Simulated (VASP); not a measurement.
# GaN (P6_3mc) in VASP: notebook, part 2 of 2

VASP 6.6.1. The steps go on from the part before.

## Step 3: Single point, r2SCAN

This run uses another cell than the first one, of 11.10 Å³/atom.

POSCAR

```
GaN
1.0
    3.1681333064      0.0000000000      0.0000000000
   -1.5840666532      2.7436839260      0.0000000000
    0.0000000000      0.0000000000     10.2168655440
Ga N
4 4
Direct
    0.0000000000      0.0000000000      0.7858680000
    0.6666666667      0.3333333333      0.0373490000
    0.3333333333      0.6666666667      0.5373490000
    0.0000000000      0.0000000000      0.2858680000
    0.0000000000      0.0000000000      0.0930380000
    0.6666666667      0.3333333333      0.3437450000
    0.0000000000      0.0000000000      0.5930380000
    0.3333333333      0.6666666667      0.8437450000
```

INCAR.step1

```
PREC = Accurate
ENCUT = 520
ISMEAR = -1
SIGMA = 0.05
LREAL = F
LASPH = T
NELM = 100
NBANDS = 46
GGA = PE
ALGO = Normal
EDIFF = 1E-4
LWAVE = T
LCHARG = F
```

INCAR.step2

```
PREC = Accurate
ENCUT = 520
EDIFF = 1E-6
ISMEAR = -1
SIGMA = 0.05
LREAL = F
LASPH = T
NELM = 100
ALGO = Normal
ISIF = 2
LWAVE = F
LCHARG = F
METAGGA = R2SCAN
LMIXTAU = T
NBANDS = 46
ISTART = 1
```

KPOINTS

```
regular mesh
0
Gamma
  10 10 3
```

Potentials or basis: VASP PAW PBE potentials, release 64 (Ga_d, N).

On the command line:

```bash
> cat potpaw_PBE.64/Ga_d/POTCAR potpaw_PBE.64/N/POTCAR > POTCAR
> cp INCAR.step1 INCAR
> mpirun -np 1 vasp_std > vasp.out
> cp INCAR.step2 INCAR
> mpirun -np 1 vasp_std > vasp.out
```

OUTCAR:

```text
PREC = Accurate
   ENCUT = 520
   EDIFF = 1E-6
   ISMEAR = -1
   LREAL = F
   LASPH = T
   NELM = 100
   ISIF = 2
   METAGGA = R2SCAN
   ISTART = 1

 ion  position               nearest neighbor table
   1  0.000  0.000  0.786-   8 1.92   8 1.92   8 1.92   7 1.97
   2  0.667  0.333  0.037-   5 1.92   5 1.92   5 1.92
   3  0.333  0.667  0.537-   7 1.92   7 1.92   7 1.92
   4  0.000  0.000  0.286-   6 1.92   6 1.92   6 1.92   5 1.97
   5  0.000  0.000  0.093-   2 1.92   2 1.92   2 1.92   4 1.97
   6  0.667  0.333  0.344-   4 1.92   4 1.92   4 1.92
   7  0.000  0.000  0.593-   3 1.92   3 1.92   3 1.92   1 1.97
   8  0.333  0.667  0.844-   1 1.92   1 1.92   1 1.92

  LATTYP: Found a hexagonal cell.
 ALAT       =     3.1681333064
 C/A-ratio  =     3.2248849893

  Lattice vectors:

 A1 = (   3.1681333064,   0.0000000000,   0.0000000000)
 A2 = (  -1.5840666532,   2.7436839260,   0.0000000000)
 A3 = (   0.0000000000,   0.0000000000,  10.2168655440)

Analysis of symmetry for initial positions (statically):
=====================================================================
 Subroutine PRICEL returns:
 Original cell was already a primitive cell.

 Routine SETGRP: Setting up the symmetry group for a
 hexagonal supercell.

 Subroutine GETGRP returns: Found 12 space group operations
 (whereof  6 operations were pure point group operations)
 out of a pool of 24 trial point group operations.

The static configuration has the point symmetry C_3v.
 The point group associated with its full space group is C_6v.

Analysis of symmetry for dynamics (positions and initial velocities):
=====================================================================
 Subroutine PRICEL returns:
 Original cell was already a primitive cell.

[... 136 lines left out ...]
   EFERMI_NEDOS =   21; number of points for ismear=-14 and -15
   IALGO  =     38    algorithm
   IMIX   =      4    mixing-type and parameters
     AMIX     =   0.40;   BMIX     =  1.00
     AMIX_MAG =   1.60;   BMIX_MAG =  1.00
  volume/ion in A,a.u.               =      11.10        74.91
  Fermi-wavevector in a.u.,A,eV,Ry     =   1.526513  2.884692 31.704879  2.330243
  Thomas-Fermi vector in A             =   2.634536
   LORBIT       =      0    0 simple, 1 ext, 2 COOP (PROOUT), +10 PAW based schemes
   METAGGA = R2SCAN    functional components
   LHFCALC =     F    Hartree Fock is set to
   AEXX    =    0.0000 exact exchange contribution
   IVDW    =     0    specifies the selected vdW correction
   LEPSILON=     F    determine dielectric tensor
   LRPA    =     F    only Hartree local field effects (RPA)
 non-spin polarized calculation
  energy-cutoff  :      520.00
  volume of cell :       88.81
 maximum number of plane-waves:      2408
 NGX is ok and might be reduce to    24

 number of electron      72.0000040 magnetization

 Free energy of the ion-electron system (eV)
  ---------------------------------------------------
  ext. energy  EPLUGINS =         0.00000000
  ---------------------------------------------------
  free energy    TOTEN  =       -85.16919976 eV

  energy without entropy =      -85.16919975  energy(sigma->0) =      -85.16919975

 E-fermi :   6.6572     XC(G=0): -12.8882

 val. band max:        5.8685234523   @ k =   0.0000   0.0000   0.0000
 cond. band min:       7.3935893914   @ k =   0.0000   0.0000   0.0000
 fundamental gap:      1.5250659391
 Fermi energy:         6.6572035647

 k-point     1 :       0.0000    0.0000    0.0000
  band No.  band energies     occupation
      1     -11.6328      2.00000
      2     -11.2888      2.00000
      3     -10.4550      2.00000
      4     -10.2308      2.00000
      5      -8.9836      2.00000
      6      -8.9836      2.00000
[... 1165 lines left out ...]
     45      15.7517      0.00000
     46      16.3178      0.00000

 [... further k-points ...]
[... 5 lines left out ...]
  --------------------------------------------------------------------------------------
  -------------------------------------------------------------------------------------
  Total        0.0359882      0.0359882      3.5835365      0.0000000      0.0000000      0.0000000
  in kB        0.6492547      0.6492547     64.6498044      0.0000000      0.0000000      0.0000000
  external PRESSURE =      21.9827713 kB  Pullay stress =       0.0000000 kB

 VOLUME and BASIS-vectors are now :
 -----------------------------------------------------------------------------
  energy-cutoff  :      520.00
  volume of cell :       88.81
      direct lattice vectors                 reciprocal lattice vectors
     3.168133306  0.000000000  0.000000000     0.315643284  0.182236735  0.000000000
    -1.584066653  2.743683926  0.000000000     0.000000000  0.364473470  0.000000000
     0.000000000  0.000000000 10.216865544     0.000000000  0.000000000  0.097877377

 POSITION                                       TOTAL-FORCE (eV/Angst)
 -----------------------------------------------------------------------------------
      0.00000      0.00000      8.02911        -0.000000     -0.000000     -0.039568
      1.58407      0.91456      0.38159        -0.000000     -0.000000     -0.307556
     -0.00000      1.82912      5.49002         0.000000      0.000000     -0.307556
      0.00000      0.00000      2.92067         0.000000     -0.000000     -0.039568
      0.00000      0.00000      0.95056         0.000000     -0.000000     -0.191630
      1.58407      0.91456      3.51200         0.000000      0.000000      0.538755
      0.00000      0.00000      6.05899         0.000000     -0.000000     -0.191630
     -0.00000      1.82912      8.62043         0.000000     -0.000000      0.538755
 -----------------------------------------------------------------------------------
    total drift:                               -0.000004     -0.000007      0.033201

  FREE ENERGIE OF THE ION-ELECTRON SYSTEM (eV)
  ---------------------------------------------------
  free  energy   TOTEN  =       -85.1691997563 eV

  energy  without entropy=      -85.1691997518  energy(sigma->0) =      -85.16919975
```

OUTCAR.step1:

```text
PREC = Accurate
   ENCUT = 520
   ISMEAR = -1
   LREAL = F
   LASPH = T
[... 1422 lines left out ...]
      0.00000      0.00000      0.95056         0.000000      0.000000     -0.176427
      1.58407      0.91456      3.51200        -0.000000      0.000000      0.601283
      0.00000      0.00000      6.05899        -0.000000     -0.000000     -0.176427
     -0.00000      1.82912      8.62043        -0.000000     -0.000000      0.601283
 -----------------------------------------------------------------------------------
    total drift:                                0.000000      0.000001     -0.004138

  FREE ENERGIE OF THE ION-ELECTRON SYSTEM (eV)
  ---------------------------------------------------
  free  energy   TOTEN  =       -46.2676203852 eV

  energy  without entropy=      -46.2676201801  energy(sigma->0) =      -46.26762028
```

Wall time 5.3 min (1 thread of AMD EPYC 9R45 (Zen 5), shared host); peak memory 0.23 GiB.

Results:

| Property | Result |
| --- | --- |
| Free energy | -85.1692 eV |
| Pressure | 2.2 GPa |
| Largest force | 0.539 eV/Å |
| Band gap on the k mesh | 1.53 eV |

Forces on the atoms (eV/Å):
```
Ga   0.000  0.000 -0.040
Ga   0.000  0.000 -0.308
Ga   0.000  0.000 -0.308
Ga   0.000  0.000 -0.040
N    0.000  0.000 -0.192
N    0.000  0.000  0.539
N    0.000  0.000 -0.192
N    0.000  0.000  0.539
```

Stress tensor (GPa, compression positive):
```
0.06 0.00 0.00
0.00 0.06 0.00
0.00 0.00 6.46
```

Levels at points of the mesh, in eV from the valence-band top:
```csv
k point,band 32,band 33,band 34,band 35,band 36,band 37,band 38,band 39,band 40,band 41
"(0.00, 0.00, 0.00)",-0.57,-0.57,-0.53,-0.53,0.00,1.53,4.08,4.33,4.34,7.96
"(0.50, 0.00, 0.00)",-2.49,-2.28,-2.06,-1.59,-0.85,2.53,3.07,5.41,5.46,6.52
```

Caveat: the stress differs along the axes, from 0 to 6 GPa; the PAW data sets were made with another functional, which shifts forces and pressure a little.

## Step 4: Single point, r2SCAN

This run uses another cell than the first one, of 11.33 Å³/atom.

POSCAR: that of step 3 with these lines changed.

```diff
@@ -2,5 +2,5 @@
 1.0
-    3.1681333064      0.0000000000      0.0000000000
-   -1.5840666532      2.7436839260      0.0000000000
-    0.0000000000      0.0000000000     10.2168655440
+    3.1899831921      0.0000000000      0.0000000000
+   -1.5949915960      2.7626064820      0.0000000000
+    0.0000000000      0.0000000000     10.2873289123
 Ga N
```

INCAR.step1

```
PREC = Accurate
ENCUT = 520
ISMEAR = -1
SIGMA = 0.05
LREAL = False
LASPH = True
NELM = 80
NBANDS = 46
GGA = PE
ALGO = Normal
EDIFF = 1E-4
LWAVE = True
LCHARG = False
```

INCAR.step2

```
PREC = Accurate
ENCUT = 520
EDIFF = 1E-6
ISMEAR = -1
SIGMA = 0.05
LREAL = False
LASPH = True
NELM = 80
ALGO = Normal
ISIF = 2
LWAVE = False
LCHARG = False
METAGGA = R2SCAN
LMIXTAU = True
NBANDS = 46
ISTART = 1
```

KPOINTS

```
Automatic mesh
0
Gamma
  10 10 3
```

On the command line:

```bash
> cat potpaw_PBE.64/Ga_d/POTCAR potpaw_PBE.64/N/POTCAR > POTCAR
> cp INCAR.step1 INCAR
> mpirun -np 1 vasp_std > vasp.out
> cp INCAR.step2 INCAR
> mpirun -np 1 vasp_std > vasp.out
```

Run time: 5 min. Hardware: 1 thread of AMD EPYC 9R45 (Zen 5), shared host; peak memory 0.23 GiB.

It converged, with:

```yaml
Free_energy: -85.1725 eV
Pressure: -1.8 GPa
Largest_force: 0.398 eV/Å
Band_gap_on_the_k_mesh: 1.36 eV
```

Forces in eV/Å, atoms in the order of the input:
```
Ga   0.000  0.000 -0.027
Ga   0.000  0.000 -0.166
Ga   0.000  0.000 -0.166
Ga   0.000  0.000 -0.027
N    0.000  0.000 -0.205
N    0.000  0.000  0.398
N    0.000  0.000 -0.205
N    0.000  0.000  0.398
```

Stress tensor (GPa, compression positive):
```
-4.44  0.00  0.00
 0.00 -4.44  0.00
 0.00  0.00  3.42
```

Levels at points of the mesh, in eV from the valence-band top:
| k point | band 34 | band 35 | band 36 | band 37 | band 38 | band 39 |
| --- | --- | --- | --- | --- | --- | --- |
| (0.00, 0.00, 0.00) | -0.54 | -0.54 | 0.00 | 1.36 | 3.92 | 4.18 |
| (0.50, 0.00, 0.00) | -2.01 | -1.57 | -0.82 | 2.45 | 2.98 | 5.33 |

Caveat: the stress differs along the axes, from -4 to 3 GPa; the PAW data sets were made with another functional, which shifts forces and pressure a little.

## Step 5: Overview

| cell | gap on the mesh (eV) | pressure (GPa) | largest force (eV/Å) |
| --- | --- | --- | --- |
| a = 3.146, b = 3.146, c = 10.145 Å, angles 90.0, 90.0, 120.0°, 8 atoms | 1.69 | 6.7 | 0.69 |
| a = 3.168, b = 3.168, c = 10.217 Å, angles 90.0, 90.0, 120.0°, 8 atoms | 1.53 | 2.2 | 0.54 |
| a = 3.190, b = 3.190, c = 10.287 Å, angles 90.0, 90.0, 120.0°, 8 atoms | 1.36 | -1.8 | 0.40 |

Alike in all rows: task single point; level r2SCAN; potentials or basis VASP PAW PBE potentials, release 64 (Ga_d, N); no spin polarisation; k mesh 10 × 10 × 3; cutoff (eV) 520; smearing fermi-dirac 0.05 eV.

Caveats: the PAW data sets were made with another functional, which shifts forces and pressure a little; the cell stands under pressure (at least some runs); the stress differs along the axes, from 0 to 6 GPa (at least some runs); the stress differs along the axes, from -4 to 3 GPa (at least some runs).

Total energies depend on the potentials used, so only differences within one code and one set of settings carry meaning.
